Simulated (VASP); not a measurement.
# Fe (P6_3/mmc) in VASP: further runs

Runs on Fe. Level: PBEsol. Tasks: single point, relaxation of cell and atoms.

Everything below comes from runs of VASP 6.6.1. Logs are shortened: lines on timing, memory, paths and dates and some standing lists are left out, and cuts for length are marked.

### 1 The cell of the first run

Symmetry: P6_3/mmc, No. 194, hexagonal system. The conventional cell has a = 2.428 Å, b = 2.428 Å, c = 3.846 Å, α = 90.00°, β = 90.00°, γ = 120.00°. Within 3.1 Å of Fe (site symmetry -6m2) lie 12 Fe at 2.38 to 2.43 Å.

This isn't the form of Fe at room conditions, which is bcc.

### 2 Single point, PBEsol

The input, INCAR:

```
ALGO     = Fast           # electronic algorithm
EDIFF    = 1E-7           # SCF threshold, eV
ENCUT    = 520            # plane-wave cutoff, eV
GGA      = PS             # functional
ISIF     = 2              # what is computed and relaxed
ISMEAR   = 0              # smearing method
LASPH    = True           # aspherical terms in the spheres
LCHARG   = False          # write CHGCAR
LREAL    = False          # projectors in reciprocal space
LWAVE    = False          # write WAVECAR
NBANDS   = 15             # bands
NELM     = 100            # most SCF steps
PREC     = Accurate       # precision mode
SIGMA    = 0.1            # smearing width, eV
```

The input, KPOINTS:

```
k-points
0
Gamma
  12 12 6
```

The input, POSCAR:

```
Fe
1.0
    2.4275576560      0.0000000000      0.0000000000
   -1.2137788280      2.1023265992      0.0000000000
    0.0000000000      0.0000000000      3.8464955664
Fe
2
Direct
    0.3333333333      0.6666666667      0.2500000000
    0.6666666667      0.3333333333      0.7500000000
```

Potentials or basis: VASP PAW PBE potentials, release 64 (Fe).

Command:

```console
cat potpaw_PBE.64/Fe/POTCAR > POTCAR
mpirun -np 1 vasp_std > vasp.out
```

OUTCAR:

```text
EDIFF = 1E-7
   ENCUT = 520
   GGA = PS
   ISIF = 2
   ISMEAR = 0
   LASPH = True
   LREAL = False
   NELM = 100
   PREC = Accurate

 ion  position               nearest neighbor table
   1  0.333  0.667  0.250-   2 2.38   2 2.38   2 2.38   2 2.38   2 2.38   2 2.38
   2  0.667  0.333  0.750-   1 2.38   1 2.38   1 2.38   1 2.38   1 2.38   1 2.38

  LATTYP: Found a hexagonal cell.
 ALAT       =     2.4275576560
 C/A-ratio  =     1.5845125478

  Lattice vectors:

 A1 = (   2.4275576560,   0.0000000000,   0.0000000000)
 A2 = (  -1.2137788280,   2.1023265992,   0.0000000000)
 A3 = (   0.0000000000,   0.0000000000,   3.8464955664)

Analysis of symmetry for initial positions (statically):
=====================================================================
 Subroutine PRICEL returns:
 Original cell was already a primitive cell.

 Routine SETGRP: Setting up the symmetry group for a
 hexagonal supercell.

 Subroutine GETGRP returns: Found 24 space group operations
 (whereof 12 operations were pure point group operations)
 out of a pool of 24 trial point group operations.

The static configuration has the point symmetry D_3d.
 The point group associated with its full space group is D_6h.

Analysis of symmetry for dynamics (positions and initial velocities):
=====================================================================
 Subroutine PRICEL returns:
 Original cell was already a primitive cell.

 Routine SETGRP: Setting up the symmetry group for a
 hexagonal supercell.

 Subroutine GETGRP returns: Found 24 space group operations
 (whereof 12 operations were pure point group operations)
 out of a pool of 24 trial point group operations.

The dynamic configuration has the point symmetry D_3d.
 The point group associated with its full space group is D_6h.

 Subroutine INISYM returns: Found 24 space group operations
 (whereof 12 operations are pure point group operations),
 and found     1 'primitive' translations

----------------------------------------------------------------------------------------

                                     Primitive cell

  volume of cell :      19.6307

  direct lattice vectors                    reciprocal lattice vectors
     2.427557656  0.000000000  0.000000000     0.411936663  0.237831743  0.000000000
    -1.213778828  2.102326599  0.000000000     0.000000000  0.475663487  0.000000000
     0.000000000  0.000000000  3.846495566     0.000000000  0.000000000  0.259976902

  length of vectors
     2.427557656  2.427557656  3.846495566     0.475663487  0.475663487  0.259976902

  position of ions in fractional coordinates (direct lattice)
     0.333333333  0.666666667  0.250000000
     0.666666667  0.333333333  0.750000000

  ion indices of the primitive-cell ions
   primitive index   ion index
                 1           1
                 2           2

----------------------------------------------------------------------------------------

 KPOINTS: k-points

Automatic generation of k-mesh.
 Grid dimensions read from file:
 generate k-points for:   12   12    6

 Generating k-lattice:

  Cartesian coordinates                     Fractional coordinates (reciprocal lattice)
     0.034328055  0.019819312  0.000000000     0.083333333  0.000000000  0.000000000
     0.000000000  0.039638624  0.000000000     0.000000000  0.083333333  0.000000000
     0.000000000  0.000000000  0.043329484     0.000000000  0.000000000  0.166666667

  Length of vectors
     0.039638624  0.039638624  0.043329484

  Shift w.r.t. Gamma in fractional coordinates (k-lattice)
     0.000000000  0.000000000  0.000000000

 Subroutine IBZKPT returns following result:
 ===========================================

 Found     76 irreducible k-points:

 Following reciprocal coordinates:
            Coordinates               Weight
  0.000000  0.000000  0.000000      1.000000
  0.083333  0.000000  0.000000      6.000000
  0.166667 -0.000000  0.000000      6.000000
  0.250000  0.000000  0.000000      6.000000
  0.333333  0.000000  0.000000      6.000000
  0.416667  0.000000  0.000000      6.000000
[... 16 lines left out ...]
  0.250000  0.000000  0.166667     12.000000
  0.333333  0.000000  0.166667     12.000000
 [... further k-points ...]
   k-points           NKPTS =     76   k-points in BZ     NKDIM =     76   number of bands    NBANDS=     15
   number of dos      NEDOS =    301   number of ions     NIONS =      2
   total plane-waves  NPLWV =   9720
   dimension x,y,z NGX =    18 NGY =   18 NGZ =   30
   dimension x,y,z NGXF=    36 NGYF=   36 NGZF=   60
   ions per type =               2
   NGX,Y,Z   is equivalent  to a cutoff of  12.33, 12.33, 12.97 a.u.
   NGXF,Y,Z  is equivalent  to a cutoff of  24.65, 24.65, 25.93 a.u.
 SYSTEM =  unknown system
   PREC   = accura    normal or accurate (medium, high low for compatibility)
   ISTART =      0    job   : 0-new  1-cont  2-samecut
   ICHARG =      2    charge: 1-file 2-atom 10-const
   ISPIN  =      1    spin polarized calculation?
   LNONCOLLINEAR =      F non collinear calculations
   LSORBIT =      F    spin-orbit coupling
   LASPH  =      T    aspherical Exc in radial PAW
   ENCUT  =  520.0 eV  38.22 Ry    6.18 a.u.   4.51  4.51  7.15*2*pi/ulx,y,z
   NELM   =    100;   NELMIN=  2; NELMDL= -5     # of ELM steps
   EDIFF  = 0.1E-06   stopping-criterion for ELM
   LREAL  =      F    real-space projection
   EDIFFG = 0.1E-05   stopping-criterion for IOM
   NSW    =      0    number of steps for IOM
   IBRION =     -1    ionic relax: 0-MD 1-quasi-New 2-CG
   NFREE  =      0    steps in history (QN), initial steepest desc. (CG)
   ISIF   =      2    stress and relaxation
   ISYM   =      2    0-nonsym 1-usesym 2-fastsym
   POTIM  = 0.5000    time-step for ionic-motion
   TEBEG  =    0.0;   TEEND  =   0.0 temperature during run
   PSTRESS=    0.0 pullay stress
   NELECT =      16.0000    total number of electrons
   NUPDOWN=      -1.0000    fix difference up-down
   EMIN   =  10.00;   EMAX   =-10.00  energy-range for DOS
   EFERMI =   0.00;   METHOD = LEGACY
   ISMEAR =     0;   SIGMA  =   0.10  broadening in eV -4-tet -1-fermi 0-gaus
   EFERMI_NEDOS =   21; number of points for ismear=-14 and -15
   IALGO  =     68    algorithm
   IMIX   =      4    mixing-type and parameters
     AMIX     =   0.40;   BMIX     =  1.00
     AMIX_MAG =   1.60;   BMIX_MAG =  1.00
  volume/ion in A,a.u.               =       9.82        66.24
  Fermi-wavevector in a.u.,A,eV,Ry     =   1.529220  2.889806 31.817392  2.338512
  Thomas-Fermi vector in A             =   2.636871
   LORBIT       =      0    0 simple, 1 ext, 2 COOP (PROOUT), +10 PAW based schemes
   GGA     = PS    functional components
   LHFCALC =     F    Hartree Fock is set to
   AEXX    =    0.0000 exact exchange contribution
   IVDW    =     0    specifies the selected vdW correction
   LEPSILON=     F    determine dielectric tensor
   LRPA    =     F    only Hartree local field effects (RPA)
 non-spin polarized calculation
 RMM-DIIS sequential band-by-band and
 Gauss-broadening in eV      SIGMA  =   0.10
  energy-cutoff  :      520.00
  volume of cell :       19.63
 maximum number of plane-waves:       545
   NGX =  9   NGY =  9   NGZ = 15

 number of electron      16.0000008 magnetization

 Free energy of the ion-electron system (eV)
  ---------------------------------------------------
  ext. energy  EPLUGINS =         0.00000000
  ---------------------------------------------------
  free energy    TOTEN  =       -17.87949886 eV

  energy without entropy =      -17.86940456  energy(sigma->0) =      -17.87445171

 E-fermi :   7.1458     XC(G=0): -14.1734

 val. band max:        7.1374734179   @ k =   0.0833   0.0833   0.3333
 cond. band min:       7.1473907748   @ k =   0.4167   0.1667   0.3333
 fundamental gap:      0.0099173569
 Fermi energy:         7.1457883026

 k-point     1 :       0.0000    0.0000    0.0000
  band No.  band energies     occupation
      1      -2.0026      2.00000
      2       1.9863      2.00000
      3       5.4191      2.00000
      4       5.4191      2.00000
      5       5.5439      2.00000
      6       5.9112      2.00000
      7       5.9112      2.00000
      8       6.2955      2.00000
      9       6.2955      2.00000
     10       7.6685      0.00000
     11       7.9326      0.00000
     12       7.9326      0.00000
     13      16.2775      0.00000
     14      29.3982      0.00000
     15      33.1635      0.00000

 k-point     2 :       0.0833    0.0000    0.0000
  band No.  band energies     occupation
      1      -1.7367      2.00000
      2       2.1602      2.00000
      3       5.1067      2.00000
      4       5.5724      2.00000
      5       5.7785      2.00000
      6       5.8559      2.00000
      7       6.0392      2.00000
      8       6.0455      2.00000
      9       6.1911      2.00000
     10       6.5592      2.00000
     11       7.9825      0.00000
     12       9.4442      0.00000
     13      16.2887      0.00000
     14      28.3471      0.00000
     15      31.0316      0.00000

 k-point     3 :       0.1667   -0.0000    0.0000
  band No.  band energies     occupation
      1      -0.9739      2.00000
      2       2.5899      2.00000
      3       4.6755      2.00000
      4       5.0079      2.00000
      5       5.6178      2.00000
      6       5.9361      2.00000
      7       6.0074      2.00000
      8       6.2044      2.00000
      9       6.2122      2.00000
     10       6.4232      2.00000
     11       8.0895      0.00000
     12      11.2758      0.00000
     13      16.3372      0.00000
     14      25.1333      0.00000
     15      29.0856      0.00000
[... 343 lines left out ...]
 k-point    23 :       0.2500    0.0000    0.1667
  band No.  band energies     occupation
      1       0.3909      2.00000
      2       3.0197      2.00000
      3       3.8571      2.00000
      4       4.4491      2.00000
      5       5.2735      2.00000
      6       5.6823      2.00000
      7       5.9804      2.00000
      8       6.7163      2.00000
      9       6.8969      1.99957
     10       6.9280      1.99793
     11       8.1155      0.00000
     12      11.6677      0.00000
     13      18.5282      0.00000
     14      21.8860      0.00000
     15      27.0696      0.00000

 k-point    24 :       0.3333    0.0000    0.1667
  band No.  band energies     occupation
      1       1.4585      2.00000
      2       2.9119      2.00000
      3       3.3983      2.00000
      4       4.3340      2.00000
      5       5.4668      2.00000
      6       5.4943      2.00000
      7       6.1311      2.00000
      8       7.3695      0.00156
      9       7.4316      0.00005
     10       7.5484      0.00000
     11       8.1754      0.00000
     12      12.8975      0.00000
     13      18.1434      0.00000
     14      19.9392      0.00000
     15      24.3618      0.00000

 [... further k-points ...]

------------------------ aborting loop because EDIFF is reached ----------------------------------------

  FORCE on cell =-STRESS in cart. coord.  units (eV):
  Direction    XX          YY          ZZ          XY          YZ          ZX
  --------------------------------------------------------------------------------------
  -------------------------------------------------------------------------------------
  Total       -0.0549514     -0.0549514     -0.0722089      0.0000000     -0.0000000      0.0000000
  in kB       -4.4849193     -4.4849193     -5.8934043      0.0000000     -0.0000000      0.0000000
  external PRESSURE =      -4.9544143 kB  Pullay stress =       0.0000000 kB

 VOLUME and BASIS-vectors are now :
 -----------------------------------------------------------------------------
  energy-cutoff  :      520.00
  volume of cell :       19.63
      direct lattice vectors                 reciprocal lattice vectors
     2.427557656  0.000000000  0.000000000     0.411936663  0.237831743  0.000000000
    -1.213778828  2.102326599  0.000000000     0.000000000  0.475663487  0.000000000
     0.000000000  0.000000000  3.846495566     0.000000000  0.000000000  0.259976902

 POSITION                                       TOTAL-FORCE (eV/Angst)
 -----------------------------------------------------------------------------------
     -0.00000      1.40155      0.96162        -0.000000      0.000000      0.000000
      1.21378      0.70078      2.88487         0.000000      0.000000      0.000000
 -----------------------------------------------------------------------------------
    total drift:                                0.000000     -0.000000     -0.000000

  FREE ENERGIE OF THE ION-ELECTRON SYSTEM (eV)
  ---------------------------------------------------
  free  energy   TOTEN  =       -17.8794988629 eV

  energy  without entropy=      -17.8694045588  energy(sigma->0) =      -17.87445171
```

Wall time 37 s (1 thread of Intel Xeon 8259CL, shared host); peak memory 0.14 GiB.

What came out:

```yaml
Free_energy: -17.8795 eV
Pressure: -0.5 GPa
Band_gap_on_the_k_mesh: zero (bands 8 and 9 overlap by 1.96 eV)
```

Caveat: the PAW data sets were made with another functional, which shifts forces and pressure a little; the run has no spin polarisation. Spin polarisation is off, so any magnetic state and its effect on volume and gap are missing.

### 3 Relaxation of cell and atoms, PBEsol

This run uses another cell than the first one, of 10.85 Å³/atom.

The input, INCAR:

```
PREC     = Accurate       # precision mode
ENCUT    = 600            # plane-wave cutoff, eV
EDIFF    = 1E-6           # SCF threshold, eV
ISMEAR   = 0              # smearing method
SIGMA    = 0.1            # smearing width, eV
LREAL    = False          # projectors in reciprocal space
LASPH    = True           # aspherical terms in the spheres
NELM     = 100            # most SCF steps
ALGO     = Normal         # electronic algorithm
ISIF     = 3              # what is computed and relaxed
LWAVE    = False          # write WAVECAR
LCHARG   = False          # write CHGCAR
GGA      = PS             # functional
IBRION   = 2              # ionic algorithm
NSW      = 80             # ionic steps
EDIFFG   = -0.05          # ionic threshold
```

The input, KPOINTS:

```
Automatic mesh
0
Gamma
  12 12 6
```

The input, POSCAR:

```
Fe
1.0
    2.5118363826      0.0000000000      0.0000000000
   -1.2559181913      2.1753141175      0.0000000000
    0.0000000000      0.0000000000      3.9710949608
Fe
2
Direct
    0.3333333333      0.6666666667      0.2500000000
    0.6666666667      0.3333333333      0.7500000000
```

Potentials or basis: VASP PAW PBE potentials, release 64 (Fe).

Command:

```console
cat potpaw_PBE.64/Fe/POTCAR > POTCAR
mpirun -np 1 vasp_std > vasp.out
```

Wall time 85 s (1 thread of Intel Xeon 8259CL, shared host); peak memory 0.16 GiB.

It converged, with:

```
Free energy                           : -17.8798 eV
Relaxed volume                        : 9.80 Å³/atom
Relaxed cell                          : a = 2.429 Å, b = 2.429 Å, c = 3.838 Å, α = 90.00°, β = 90.00°, γ = 120.00°
Space group after relaxing (to 0.1 Å) : P6_3/mmc (No. 194)
Energy gained by relaxing             : 94.6 meV/atom
Ionic steps                           : 4
Pressure after relaxing               : -0.3 GPa
Band gap on the k mesh                : zero (bands 8 and 9 overlap by 1.97 eV)
```

Stress tensor (GPa, compression positive):
```
-0.71  0.00  0.00
 0.00 -0.71  0.00
 0.00  0.00  0.51
```

Step by step:
| step | energy change (eV) | largest force (eV/Å) | pressure (GPa) | volume (Å³) |
| --- | --- | --- | --- | --- |
| 1 | 0.0000 | 0.0000 | -26.07 | 21.70 |
| 2 | 0.4323 | 0.0000 | 78.09 | 16.61 |
| 3 | -0.1888 | 0.0000 | -1.57 | 19.68 |
| 4 | -0.1892 | 0.0000 | -0.30 | 19.61 |

Final structure:
```
Fe
1.0
     2.42879    0.00000    0.00000
    -1.21439    2.10339    0.00000
     0.00000    0.00000    3.83841
Fe
2
Direct
  0.33333 0.66667 0.25000
  0.66667 0.33333 0.75000
```

Levels at points of the mesh, in eV from the Fermi level:
```
           k point  band 6  band 7  band 8  band 9  band 10  band 11
(0.00, 0.00, 0.00)   -1.23   -1.23   -0.86   -0.86     0.56     0.79
(0.50, 0.00, 0.00)   -1.58   -1.10    0.89    1.13     1.18     2.84
(0.00, 0.00, 0.50)   -1.85   -1.85   -1.85    0.37     0.37     0.37
(0.50, 0.00, 0.50)   -0.66    0.14    0.14    1.04     1.04     2.60
```

Caveat: the PAW data sets were made with another functional, which shifts forces and pressure a little; the run has no spin polarisation. Spin polarisation is off, so any magnetic state and its effect on volume and gap are missing.
